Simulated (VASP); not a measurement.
Here is a VASP 6.6.1 calculation.

The input INCAR:

```
PREC = Accurate ; ENCUT = 600
EDIFF = 1E-8 ; ISMEAR = -1
SIGMA = 0.025 ; LREAL = F
LASPH = T ; NELM = 120
ALGO = Normal ; ISIF = 3
LWAVE = F ; LCHARG = F
GGA = LIBXC ; LIBXC1 = GGA_X_B88
LIBXC2 = GGA_C_PBE ; NBANDS = 14
IBRION = 6 ; NFREE = 2
POTIM = 0.015 ; NSW = 1
GGA_COMPAT = F
```

The input KPOINTS:

```
regular mesh
0
Gamma
  8 8 8
```

Contents of POSCAR:

```
HfC
1.0
    0.0000000000      2.4358782100      2.4358782100
    2.4358782100      0.0000000000      2.4358782100
    2.4358782100      2.4358782100      0.0000000000
Hf C
1 1
Direct
    0.5000000000      0.5000000000      0.5000000000
    0.0000000000      0.0000000000      0.0000000000
```

Potentials or basis: VASP PAW PBE potentials, release 64 (Hf_pv, C).

Launch:

```sh
$ cat potpaw_PBE.64/Hf_pv/POTCAR potpaw_PBE.64/C/POTCAR > POTCAR
$ mpirun -np 1 vasp_std > vasp.out
```

**Question.** Estimate the elastic constants C11, C12, C44.

**Answer.** 259, 61, 156 GPa.

**Question.** What does it give for the Voigt bulk modulus?

**Answer.** 127 GPa.

**Question.** Predict the highest phonon frequency at Γ.

**Answer.** 332 cm⁻¹.

Phonon frequencies in cm⁻¹ (negative: imaginary):
```tsv
q point	frequencies
(0.000, 0.000, 0.000)	0 0 0 332 332 332
```

Pressure term: the cell is under a tension of 25.6 GPa (a pressure of −25.6 GPa), the mean of the first three numbers on OUTCAR's first "in kB" line. By the convention of its IBRION = 6 tables, VASP leaves the pressure out of the nine constants of the upper-left block (C11, C12, …, C33). The slopes of stress against strain, which give the moduli and decide stability, include it. So 25.6 GPa was taken from those nine, and the others, such as C44, are unchanged. That makes C11 259 GPa in place of 284, and the Voigt bulk modulus 127 GPa in place of 153.

Caveat: the cell is under stress, which shifts elastic constants; the PAW data sets were made with another functional, which shifts forces and pressure a little.

Time and hardware: the VASP run behind this (2 atoms in its input) needed 7.6 min on one MPI rank of Intel Xeon Platinum 8375C (Ice Lake). The host was shared with other jobs, which can slow a run.
